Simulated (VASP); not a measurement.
# Ge (P6/mmm) in VASP: relaxation of cell and atoms with PBE

Aim: the relaxation of cell and atoms of Ge with PBE.

Program: VASP 6.6.1. These are calculated values, not measurements. Logs are shortened: lines on timing, memory, paths and dates and some standing lists are left out, and cuts for length are marked.

## 1. The cell of the first run

It takes space group P6/mmm (No. 191, hexagonal). Conventional cell: a = 2.173 Å, b = 2.173 Å, c = 2.038 Å, α = 90.00°, β = 90.00°, γ = 120.00°. Ge (site symmetry 6/mmm) has 8 Ge at 2.04 to 2.17 Å within 2.7 Å.

This isn't the form of Ge at room conditions, which is diamond.

## 2. Relaxation of cell and atoms, PBE, target pressure 390 GPa, at which the enthalpy is minimised

File INCAR:

```
SYSTEM = Ge
PREC     = Accurate       ! precision mode
ENCUT    = 600            ! plane-wave cutoff, eV
EDIFF    = 1E-6           ! SCF threshold, eV
ISMEAR   = -1             ! smearing method
SIGMA    = 0.1            ! smearing width, eV
LREAL    = .False.        ! projectors in reciprocal space
LASPH    = .True.         ! aspherical terms in the spheres
NELM     = 100            ! most SCF steps
ALGO     = Normal         ! electronic algorithm
ISIF     = 3              ! what is computed and relaxed
LWAVE    = .False.        ! write WAVECAR
LCHARG   = .False.        ! write CHGCAR
GGA      = PE             ! functional
IBRION   = 2              ! ionic algorithm
NSW      = 32             ! ionic steps
EDIFFG   = -0.005         ! ionic threshold
PSTRESS  = 3900.0
```

File KPOINTS:

```
Automatic mesh
0
Gamma
  20 20 19
  0 0 0
```

File POSCAR:

```
Ge
1.0
    2.1734697746      0.0000000000      0.0000000000
   -1.0867348873      1.8822800391      0.0000000000
    0.0000000000      0.0000000000      2.0379539555
Ge
1
Direct
    0.0000000000      0.0000000000      0.0000000000
```

Potentials or basis: VASP PAW PBE potentials, release 64 (Ge_d).

Run with:

```sh
cat potpaw_PBE.64/Ge_d/POTCAR > POTCAR
mpirun -np 1 vasp_std > vasp.out
```

OUTCAR:

```text
SYSTEM = Ge
   PREC = Accurate
   ENCUT = 600
   EDIFF = 1E-6
   ISMEAR = -1
   LREAL = .False.
   LASPH = .True.
   NELM = 100
   ISIF = 3
   GGA = PE
   IBRION = 2
   NSW = 32
   EDIFFG = -0.005
   PSTRESS = 3900.0

 ion  position               nearest neighbor table
   1  0.000  0.000  0.000-

  LATTYP: Found a hexagonal cell.
 ALAT       =     2.1734697746
 C/A-ratio  =     0.9376500098

  Lattice vectors:

 A1 = (   2.1734697746,   0.0000000000,   0.0000000000)
 A2 = (  -1.0867348873,   1.8822800391,   0.0000000000)
 A3 = (   0.0000000000,   0.0000000000,   2.0379539555)

Analysis of symmetry for initial positions (statically):
=====================================================================
 Subroutine PRICEL returns:
 Original cell was already a primitive cell.

 Routine SETGRP: Setting up the symmetry group for a
 hexagonal supercell.

 Subroutine GETGRP returns: Found 24 space group operations
 (whereof 24 operations were pure point group operations)
 out of a pool of 24 trial point group operations.

The static configuration has the point symmetry D_6h.

Analysis of symmetry for dynamics (positions and initial velocities):
=====================================================================
 Subroutine PRICEL returns:
 Original cell was already a primitive cell.

 Routine SETGRP: Setting up the symmetry group for a
 hexagonal supercell.

 Subroutine GETGRP returns: Found 24 space group operations
 (whereof 24 operations were pure point group operations)
 out of a pool of 24 trial point group operations.

The dynamic configuration has the point symmetry D_6h.

 Subroutine INISYM returns: Found 24 space group operations
 (whereof 24 operations are pure point group operations),
 and found     1 'primitive' translations

----------------------------------------------------------------------------------------

                                     Primitive cell

  volume of cell :       8.3374

  direct lattice vectors                    reciprocal lattice vectors
     2.173469775  0.000000000  0.000000000     0.460093815  0.265635288  0.000000000
    -1.086734887  1.882280039  0.000000000     0.000000000  0.531270576  0.000000000
     0.000000000  0.000000000  2.037953955     0.000000000  0.000000000  0.490688221

  length of vectors
     2.173469775  2.173469775  2.037953955     0.531270576  0.531270576  0.490688221

  position of ions in fractional coordinates (direct lattice)
     0.000000000  0.000000000  0.000000000

  ion indices of the primitive-cell ions
   primitive index   ion index
                 1           1

----------------------------------------------------------------------------------------

 KPOINTS: Automatic mesh

Automatic generation of k-mesh.
 Grid dimensions read from file:
 generate k-points for:   20   20   19

 Generating k-lattice:

  Cartesian coordinates                     Fractional coordinates (reciprocal lattice)
     0.023004691  0.013281764  0.000000000     0.050000000  0.000000000  0.000000000
     0.000000000  0.026563529  0.000000000     0.000000000  0.050000000  0.000000000
     0.000000000  0.000000000  0.025825696     0.000000000  0.000000000  0.052631579

  Length of vectors
     0.026563529  0.026563529  0.025825696

  Shift w.r.t. Gamma in fractional coordinates (k-lattice)
     0.000000000  0.000000000  0.000000000

 Subroutine IBZKPT returns following result:
 ===========================================

 Found    440 irreducible k-points:

 Following reciprocal coordinates:
            Coordinates               Weight
  0.000000  0.000000  0.000000      1.000000
  0.050000 -0.000000  0.000000      6.000000
  0.100000 -0.000000  0.000000      6.000000
  0.150000  0.000000  0.000000      6.000000
  0.200000 -0.000000  0.000000      6.000000
  0.250000 -0.000000  0.000000      6.000000
[... 16 lines left out ...]
  0.200000  0.100000  0.000000     12.000000
  0.250000  0.100000  0.000000     12.000000
 [... further k-points ...]
   k-points           NKPTS =    440   k-points in BZ     NKDIM =    440   number of bands    NBANDS=     11
   number of dos      NEDOS =    301   number of ions     NIONS =      1
   total plane-waves  NPLWV =   5184
   dimension x,y,z NGX =    18 NGY =   18 NGZ =   16
   dimension x,y,z NGXF=    36 NGYF=   36 NGZF=   32
   ions per type =               1
   NGX,Y,Z   is equivalent  to a cutoff of  13.77, 13.77, 13.05 a.u.
   NGXF,Y,Z  is equivalent  to a cutoff of  27.54, 27.54, 26.10 a.u.
 SYSTEM =  Ge
   PREC   = accura    normal or accurate (medium, high low for compatibility)
   ISTART =      0    job   : 0-new  1-cont  2-samecut
   ICHARG =      2    charge: 1-file 2-atom 10-const
   ISPIN  =      1    spin polarized calculation?
   LNONCOLLINEAR =      F non collinear calculations
   LSORBIT =      F    spin-orbit coupling
   LASPH  =      T    aspherical Exc in radial PAW
   ENCUT  =  600.0 eV  44.10 Ry    6.64 a.u.   4.34  4.34  4.07*2*pi/ulx,y,z
   NELM   =    100;   NELMIN=  2; NELMDL= -5     # of ELM steps
   EDIFF  = 0.1E-05   stopping-criterion for ELM
   LREAL  =      F    real-space projection
   EDIFFG = -.5E-02   stopping-criterion for IOM
   NSW    =     32    number of steps for IOM
   IBRION =      2    ionic relax: 0-MD 1-quasi-New 2-CG
   NFREE  =      1    steps in history (QN), initial steepest desc. (CG)
   ISIF   =      3    stress and relaxation
   ISYM   =      2    0-nonsym 1-usesym 2-fastsym
   POTIM  = 0.5000    time-step for ionic-motion
   TEBEG  =    0.0;   TEEND  =   0.0 temperature during run
   PSTRESS= 3900.0 pullay stress
   NELECT =      14.0000    total number of electrons
   NUPDOWN=      -1.0000    fix difference up-down
   EMIN   =  10.00;   EMAX   =-10.00  energy-range for DOS
   EFERMI =   0.00;   METHOD = LEGACY
   ISMEAR =    -1;   SIGMA  =   0.10  broadening in eV -4-tet -1-fermi 0-gaus
   EFERMI_NEDOS =   21; number of points for ismear=-14 and -15
   IALGO  =     38    algorithm
   IMIX   =      4    mixing-type and parameters
     AMIX     =   0.40;   BMIX     =  1.00
     AMIX_MAG =   1.60;   BMIX_MAG =  1.00
  volume/ion in A,a.u.               =       8.34        56.26
  Fermi-wavevector in a.u.,A,eV,Ry     =   1.945838  3.677101 51.515564  3.786287
  Thomas-Fermi vector in A             =   2.974454
   LORBIT       =      0    0 simple, 1 ext, 2 COOP (PROOUT), +10 PAW based schemes
   GGA     = PE    functional components
   LHFCALC =     F    Hartree Fock is set to
   AEXX    =    0.0000 exact exchange contribution
   IVDW    =     0    specifies the selected vdW correction
   LEPSILON=     F    determine dielectric tensor
   LRPA    =     F    only Hartree local field effects (RPA)
 conjugate gradient relaxation of ions
 non-spin polarized calculation
  energy-cutoff  :      600.00
  volume of cell :        8.34
 maximum number of plane-waves:       296
 NGX is ok and might be reduce to    18

--------------------------------------- Ionic step        1  -------------------------------------------

 number of electron      13.9999996 magnetization

 Free energy of the ion-electron system (eV)
  ---------------------------------------------------
  ext. energy  EPLUGINS =         0.00000000
  ---------------------------------------------------
  free energy    TOTEN  =         1.87850188 eV

  energy without entropy =        1.88451644  energy(sigma->0) =        1.88150916

------------------------ aborting loop because EDIFF is reached ----------------------------------------

  FORCE on cell =-STRESS in cart. coord.  units (eV):
  Direction    XX          YY          ZZ          XY          YZ          ZX
  --------------------------------------------------------------------------------------
  -------------------------------------------------------------------------------------
  Total       20.4091460     20.4091460     20.5052772      0.0000000     -0.0000000     -0.0000000
  in kB     3921.9604127   3921.9604125   3940.4336338      0.0000000     -0.0000000     -0.0000000
  external PRESSURE =      28.1181530 kB  Pullay stress =    3900.0000000 kB
[... 90 lines left out ...]
  FREE ENERGIE OF THE ION-ELECTRON SYSTEM (eV)
  ---------------------------------------------------
  free  energy   TOTEN  =         1.8336454241 eV

  energy  without entropy=        1.8396480722  energy(sigma->0) =        1.83664675

  enthalpy is  TOTEN    =        22.1731803704 eV   P V=       20.3395349463

[... ionic steps 4 to 12 ...]

--------------------------------------- Ionic step       13  -------------------------------------------

 number of electron      13.9999996 magnetization

------------------------ aborting loop because EDIFF is reached ----------------------------------------

  FORCE on cell =-STRESS in cart. coord.  units (eV):
  Direction    XX          YY          ZZ          XY          YZ          ZX
  --------------------------------------------------------------------------------------
  -------------------------------------------------------------------------------------
  Total       20.3373344     20.3373344     20.3596957      0.0000000      0.0000000      0.0000000
  in kB     3899.9598253   3899.9598250   3904.2479006      0.0000000      0.0000000      0.0000000
  external PRESSURE =       1.3891836 kB  Pullay stress =    3900.0000000 kB
[... 59 lines left out ...]
  enthalpy is  TOTEN    =        22.1731995635 eV   P V=       20.3415687803

--------------------------------------- Ionic step       15  -------------------------------------------

 number of electron      13.9999997 magnetization

 Free energy of the ion-electron system (eV)
  ---------------------------------------------------
  ext. energy  EPLUGINS =         0.00000000
  ---------------------------------------------------
  free energy    TOTEN  =         1.83472913 eV

  energy without entropy =        1.84072598  energy(sigma->0) =        1.83772756

 E-fermi :  20.3906     XC(G=0): -16.0627

 val. band max:       20.3728121741   @ k =   0.3500   0.2000   0.2632
 cond. band min:      20.4034307437   @ k =   0.0500  -0.0000   0.2105
 fundamental gap:      0.0306185696
 Fermi energy:        20.3906247714

 k-point     1 :       0.0000    0.0000    0.0000
  band No.  band energies     occupation
      1      -8.0190      2.00000
      2      -7.0488      2.00000
      3      -7.0488      2.00000
      4      -5.9987      2.00000
      5      -5.9986      2.00000
      6      -3.5027      2.00000
      7      31.5304      0.00000
      8      35.2270      0.00000
      9      37.4666      0.00000
     10      37.4666      0.00000
     11      37.8428      0.00000
[... 309 lines left out ...]
 k-point    24 :       0.2500    0.1000    0.0000
  band No.  band energies     occupation
      1      -7.7311      2.00000
      2      -7.3186      2.00000
      3      -6.4232      2.00000
      4      -6.3339      2.00000
      5      -6.0924      2.00000
      6       0.9816      2.00000
      7      18.9726      2.00000
      8      25.0245      0.00000
      9      36.4416      0.00000
     10      37.0340      0.00000
     11      40.2523      0.00000

 [... further k-points ...]

------------------------ aborting loop because EDIFF is reached ----------------------------------------

  FORCE on cell =-STRESS in cart. coord.  units (eV):
  Direction    XX          YY          ZZ          XY          YZ          ZX
  --------------------------------------------------------------------------------------
  -------------------------------------------------------------------------------------
  Total       20.3391655     20.3391655     20.3351720      0.0000000     -0.0000000      0.0000000
  in kB     3900.1376612   3900.1376607   3899.3718813      0.0000000     -0.0000000      0.0000000
  external PRESSURE =      -0.1175990 kB  Pullay stress =    3900.0000000 kB
[... 16 lines left out ...]
  FREE ENERGIE OF THE ION-ELECTRON SYSTEM (eV)
  ---------------------------------------------------
  free  energy   TOTEN  =         1.8347291325 eV

  energy  without entropy=        1.8407259832  energy(sigma->0) =        1.83772756

  enthalpy is  TOTEN    =        22.1731767227 eV   P V=       20.3384475902

 reached required accuracy - stopping structural energy minimisation
```

Run time: 4.3 min. Hardware: 1 thread of Oxide Virtual Turin-like, shared host; peak memory 0.14 GiB.

What came out:

* Free energy: 1.8347 eV
* Relaxed volume: 8.36 Å³/atom
* Relaxed cell: a = 2.174 Å, b = 2.174 Å, c = 2.041 Å, α = 90.00°, β = 90.00°, γ = 120.00°
* Space group after relaxing (to 0.1 Å): P6/mmm (No. 191)
* Energy change on relaxing (the run minimises the enthalpy): -43.8 meV/atom
* Ionic steps: 15
* Pressure after relaxing: 390.0 GPa
* Band gap on the k mesh: zero (bands 7 and 8 overlap by 18.50 eV)

Stress tensor (GPa, compression positive):
```
390.01   0.00   0.00
  0.00 390.01   0.00
  0.00   0.00 389.94
```

The path:
```
step  energy change (eV)  largest force (eV/Å)  pressure (GPa)  volume (Å³)
   1              0.0000                0.0000          392.81         8.34
   2             -0.4196                0.0000          364.90         8.52
   3             -0.0449                0.0000          389.93         8.36
   4             -0.0458                0.0000          389.98         8.36
   5             -0.2354                0.0000          377.64         8.44
   6             -0.0469                0.0000          389.58         8.36
   7              0.0061                0.0000          392.92         8.33
   8             -0.0414                0.0000          390.28         8.35
   9             -0.0426                0.0000          390.21         8.35
  10             -0.0447                0.0000          389.67         8.36
  11             -0.0430                0.0000          390.03         8.36
  12             -0.0428                0.0000          390.22         8.35
  13             -0.0429                0.0000          390.14         8.35
  14             -0.0469                0.0000          389.93         8.36
  15             -0.0438                0.0000          389.99         8.36
```

Final structure:
```
Ge
1.0
     2.17443    0.00000    0.00000
    -1.08722    1.88311    0.00000
     0.00000    0.00000    2.04052
Ge
1
Cartesian
  0.0000 0.0000 0.0000
```

Caveat: the cell is relaxed towards a set pressure, so the run minimises the enthalpy, not the energy.

The gap in the log of VASP goes by the Fermi energy; the results here count the filled bands.